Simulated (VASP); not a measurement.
# Mn (Fm-3m) in VASP: single point with LDA

Aim: the single point of Mn with LDA.

All numbers are computed with VASP 6.6.1; they aren't measurements. Logs are shortened: lines on timing, memory, paths and dates and some standing lists are left out, and cuts for length are marked.

## Step 1: The cell of the first run

Symmetry: Fm-3m, No. 225, cubic system. The conventional cell has a = 3.432 Å, b = 3.432 Å, c = 3.432 Å, α = 90.00°, β = 90.00°, γ = 90.00°. Mn (site symmetry m-3m) has 12 Mn at 2.43 Å within 3.2 Å.

## Step 2: Single point, LDA

Input file INCAR:

```
  PREC = Accurate
  ENCUT = 520
  EDIFF = 1E-7
  ISMEAR = -1
  SIGMA = 0.13605693000000002
  LREAL = F
  LASPH = T
  NELM = 80
  ALGO = Normal
  ISIF = 2
  LWAVE = F
  LCHARG = F
  GGA = CA
  NBANDS = 12
```

Input file KPOINTS:

```
regular mesh
0
Gamma
  16 16 16
```

Input file POSCAR:

```
Mn
1.0
    0.0000000000      1.7158268218      1.7158268218
    1.7158268218      0.0000000000      1.7158268218
    1.7158268218      1.7158268218      0.0000000000
Mn
1
Direct
    0.0000000000      0.0000000000      0.0000000000
```

Potentials or basis: VASP PAW LDA potentials, release 64 (Mn_pv).

Run with:

```
$ cat potpaw_LDA.64/Mn_pv/POTCAR > POTCAR
$ mpirun -np 1 vasp_std > vasp.out
```

OUTCAR:

```text
PREC = Accurate
   ENCUT = 520
   EDIFF = 1E-7
   ISMEAR = -1
   LREAL = F
   LASPH = T
   NELM = 80
   ISIF = 2
   GGA = CA

 ion  position               nearest neighbor table
   1  0.000  0.000  0.000-

  LATTYP: Found a face centered cubic cell.
 ALAT       =     3.4316536436

  Lattice vectors:

 A1 = (   0.0000000000,   1.7158268218,   1.7158268218)
 A2 = (   1.7158268218,   0.0000000000,   1.7158268218)
 A3 = (   1.7158268218,   1.7158268218,   0.0000000000)

Analysis of symmetry for initial positions (statically):
=====================================================================
 Subroutine PRICEL returns:
 Original cell was already a primitive cell.

 Routine SETGRP: Setting up the symmetry group for a
 face centered cubic supercell.

 Subroutine GETGRP returns: Found 48 space group operations
 (whereof 48 operations were pure point group operations)
 out of a pool of 48 trial point group operations.

The static configuration has the point symmetry O_h .

Analysis of symmetry for dynamics (positions and initial velocities):
=====================================================================
 Subroutine PRICEL returns:
 Original cell was already a primitive cell.

 Routine SETGRP: Setting up the symmetry group for a
 face centered cubic supercell.

 Subroutine GETGRP returns: Found 48 space group operations
 (whereof 48 operations were pure point group operations)
 out of a pool of 48 trial point group operations.

The dynamic configuration has the point symmetry O_h .

 Subroutine INISYM returns: Found 48 space group operations
 (whereof 48 operations are pure point group operations),
 and found     1 'primitive' translations

----------------------------------------------------------------------------------------

                                     Primitive cell

  volume of cell :      10.1030

  direct lattice vectors                    reciprocal lattice vectors
     0.000000000  1.715826822  1.715826822    -0.291404700  0.291404700  0.291404700
     1.715826822  0.000000000  1.715826822     0.291404700 -0.291404700  0.291404700
     1.715826822  1.715826822  0.000000000     0.291404700  0.291404700 -0.291404700

  length of vectors
     2.426545562  2.426545562  2.426545562     0.504727746  0.504727746  0.504727746

  position of ions in fractional coordinates (direct lattice)
     0.000000000  0.000000000  0.000000000

  ion indices of the primitive-cell ions
   primitive index   ion index
                 1           1

----------------------------------------------------------------------------------------

 KPOINTS: regular mesh

Automatic generation of k-mesh.
 Grid dimensions read from file:
 generate k-points for:   16   16   16

 Generating k-lattice:

  Cartesian coordinates                     Fractional coordinates (reciprocal lattice)
    -0.018212794  0.018212794  0.018212794     0.062500000  0.000000000  0.000000000
     0.018212794 -0.018212794  0.018212794     0.000000000  0.062500000  0.000000000
     0.018212794  0.018212794 -0.018212794     0.000000000  0.000000000  0.062500000

  Length of vectors
     0.031545484  0.031545484  0.031545484

  Shift w.r.t. Gamma in fractional coordinates (k-lattice)
     0.000000000  0.000000000  0.000000000

 Subroutine IBZKPT returns following result:
 ===========================================

 Found    145 irreducible k-points:

 Following reciprocal coordinates:
            Coordinates               Weight
  0.000000  0.000000  0.000000      1.000000
  0.062500  0.000000  0.000000      8.000000
  0.125000  0.000000  0.000000      8.000000
  0.187500  0.000000  0.000000      8.000000
  0.250000  0.000000  0.000000      8.000000
  0.312500  0.000000  0.000000      8.000000
[... 16 lines left out ...]
 -0.125000  0.062500  0.000000     24.000000
 -0.062500  0.062500  0.000000     12.000000
 [... further k-points ...]
   k-points           NKPTS =    145   k-points in BZ     NKDIM =    145   number of bands    NBANDS=     12
   number of dos      NEDOS =    301   number of ions     NIONS =      1
   total plane-waves  NPLWV =   5832
   dimension x,y,z NGX =    18 NGY =   18 NGZ =   18
   dimension x,y,z NGXF=    36 NGYF=   36 NGZF=   36
   ions per type =               1
   NGX,Y,Z   is equivalent  to a cutoff of  12.33, 12.33, 12.33 a.u.
   NGXF,Y,Z  is equivalent  to a cutoff of  24.66, 24.66, 24.66 a.u.
 SYSTEM =  unknown system
   PREC   = accura    normal or accurate (medium, high low for compatibility)
   ISTART =      0    job   : 0-new  1-cont  2-samecut
   ICHARG =      2    charge: 1-file 2-atom 10-const
   ISPIN  =      1    spin polarized calculation?
   LNONCOLLINEAR =      F non collinear calculations
   LSORBIT =      F    spin-orbit coupling
   LASPH  =      T    aspherical Exc in radial PAW
   ENCUT  =  520.0 eV  38.22 Ry    6.18 a.u.   4.51  4.51  4.51*2*pi/ulx,y,z
   NELM   =     80;   NELMIN=  2; NELMDL= -5     # of ELM steps
   EDIFF  = 0.1E-06   stopping-criterion for ELM
   LREAL  =      F    real-space projection
   EDIFFG = 0.1E-05   stopping-criterion for IOM
   NSW    =      0    number of steps for IOM
   IBRION =     -1    ionic relax: 0-MD 1-quasi-New 2-CG
   NFREE  =      0    steps in history (QN), initial steepest desc. (CG)
   ISIF   =      2    stress and relaxation
   ISYM   =      2    0-nonsym 1-usesym 2-fastsym
   POTIM  = 0.5000    time-step for ionic-motion
   TEBEG  =    0.0;   TEEND  =   0.0 temperature during run
   PSTRESS=    0.0 pullay stress
   NELECT =      13.0000    total number of electrons
   NUPDOWN=      -1.0000    fix difference up-down
   EMIN   =  10.00;   EMAX   =-10.00  energy-range for DOS
   EFERMI =   0.00;   METHOD = LEGACY
   ISMEAR =    -1;   SIGMA  =   0.14  broadening in eV -4-tet -1-fermi 0-gaus
   EFERMI_NEDOS =   21; number of points for ismear=-14 and -15
   IALGO  =     38    algorithm
   IMIX   =      4    mixing-type and parameters
     AMIX     =   0.40;   BMIX     =  1.00
     AMIX_MAG =   1.60;   BMIX_MAG =  1.00
  volume/ion in A,a.u.               =      10.10        68.18
  Fermi-wavevector in a.u.,A,eV,Ry     =   1.780625  3.364894 43.138983  3.170626
  Thomas-Fermi vector in A             =   2.845379
   LORBIT       =      0    0 simple, 1 ext, 2 COOP (PROOUT), +10 PAW based schemes
   GGA     = CA    functional components
   LHFCALC =     F    Hartree Fock is set to
   AEXX    =    0.0000 exact exchange contribution
   IVDW    =     0    specifies the selected vdW correction
   LEPSILON=     F    determine dielectric tensor
   LRPA    =     F    only Hartree local field effects (RPA)
 non-spin polarized calculation
  energy-cutoff  :      520.00
  volume of cell :       10.10
 maximum number of plane-waves:       290
 NGX is ok and might be reduce to    18
   NGX =  9   NGY =  9   NGZ =  9

 number of electron      13.0000014 magnetization

 Free energy of the ion-electron system (eV)
  ---------------------------------------------------
  ext. energy  EPLUGINS =         0.00000000
  ---------------------------------------------------
  free energy    TOTEN  =       -10.15502431 eV

  energy without entropy =      -10.06845695  energy(sigma->0) =      -10.11174063

 E-fermi :  11.2001     XC(G=0): -14.7521

 val. band max:       11.1956515766   @ k =   0.3125   0.3125   0.0000
 cond. band min:      11.2198478162   @ k =  -0.1875   0.1250   0.0000
 fundamental gap:      0.0241962397
 Fermi energy:        11.2000710248

 k-point     1 :       0.0000    0.0000    0.0000
  band No.  band energies     occupation
      1     -35.9519      2.00000
      2     -35.9519      2.00000
      3     -35.9519      2.00000
      4       2.7055      2.00000
      5       9.9575      1.99978
      6       9.9575      1.99978
      7       9.9575      1.99978
      8      11.7840      0.02700
      9      11.7840      0.02700
     10      33.0716      0.00000
     11      39.2239      0.00000
     12      39.2239      0.00000

 k-point     2 :       0.0625    0.0000    0.0000
  band No.  band energies     occupation
      1     -35.9896      2.00000
      2     -35.9566      2.00000
      3     -35.9566      2.00000
      4       2.8804      2.00000
      5       9.8802      1.99988
      6      10.0143      1.99967
      7      10.0143      1.99967
      8      11.7534      0.03368
      9      11.7534      0.03368
     10      33.1088      0.00000
     11      37.7125      0.00000
     12      39.2749      0.00000

 k-point     3 :       0.1250    0.0000    0.0000
  band No.  band energies     occupation
      1     -36.0966      2.00000
      2     -35.9700      2.00000
      3     -35.9700      2.00000
      4       3.3866      2.00000
      5       9.6799      1.99997
      6      10.1542      1.99908
      7      10.1542      1.99908
      8      11.6955      0.05109
      9      11.6955      0.05109
     10      32.8413      0.00000
     11      35.4461      0.00000
     12      39.4006      0.00000
[... 286 lines left out ...]
 k-point    23 :      -0.1250    0.0625    0.0000
  band No.  band energies     occupation
      1     -36.1600      2.00000
      2     -36.0049      2.00000
      3     -35.9691      2.00000
      4       3.7642      2.00000
      5       9.5130      1.99999
      6      10.2562      1.99806
      7      10.2629      1.99796
      8      11.4766      0.23172
      9      11.8721      0.01421
     10      32.5272      0.00000
     11      34.4660      0.00000
     12      38.3187      0.00000

 k-point    24 :      -0.0625    0.0625    0.0000
  band No.  band energies     occupation
      1     -36.0426      2.00000
      2     -35.9781      2.00000
      3     -35.9581      2.00000
      4       3.1658      2.00000
      5       9.7431      1.99996
      6      10.0961      1.99940
      7      10.1254      1.99926
      8      11.6183      0.08838
      9      11.8045      0.02325
     10      33.1115      0.00000
     11      36.3409      0.00000
     12      38.4941      0.00000

 [... further k-points ...]
[... 5 lines left out ...]
  --------------------------------------------------------------------------------------
  -------------------------------------------------------------------------------------
  Total        0.0275322      0.0275322      0.0275322     -0.0000000     -0.0000000      0.0000000
  in kB        4.3661696      4.3661696      4.3661696     -0.0000000     -0.0000000      0.0000000
  external PRESSURE =       4.3661696 kB  Pullay stress =       0.0000000 kB

 VOLUME and BASIS-vectors are now :
 -----------------------------------------------------------------------------
  energy-cutoff  :      520.00
  volume of cell :       10.10
      direct lattice vectors                 reciprocal lattice vectors
     0.000000000  1.715826822  1.715826822    -0.291404700  0.291404700  0.291404700
     1.715826822  0.000000000  1.715826822     0.291404700 -0.291404700  0.291404700
     1.715826822  1.715826822  0.000000000     0.291404700  0.291404700 -0.291404700

 POSITION                                       TOTAL-FORCE (eV/Angst)
 -----------------------------------------------------------------------------------
      0.00000      0.00000      0.00000        -0.000000      0.000000      0.000000
 -----------------------------------------------------------------------------------
    total drift:                                0.000000      0.000000      0.000000

  FREE ENERGIE OF THE ION-ELECTRON SYSTEM (eV)
  ---------------------------------------------------
  free  energy   TOTEN  =       -10.1550243119 eV

  energy  without entropy=      -10.0684569483  energy(sigma->0) =      -10.11174063
```

It took 6.1 s on 1 thread of Intel Xeon 6975P-C (Granite Rapids), shared host; peak memory 0.12 GiB.

Results:

- Free energy: -10.1550 eV
- Pressure: 0.4 GPa

Levels at points of the mesh, in eV from the Fermi level:
```
           k point  band 5  band 6  band 7  band 8  band 9  band 10
(0.00, 0.00, 0.00)   -1.24   -1.24   -1.24    0.58    0.58    21.87
(0.50, 0.00, 0.00)   -1.39   -1.39    0.68    1.90    1.90     9.80
(0.50, 0.50, 0.00)   -4.26    1.83    2.25    2.25    3.86    13.13
```

Caveat: the run has no spin polarisation.
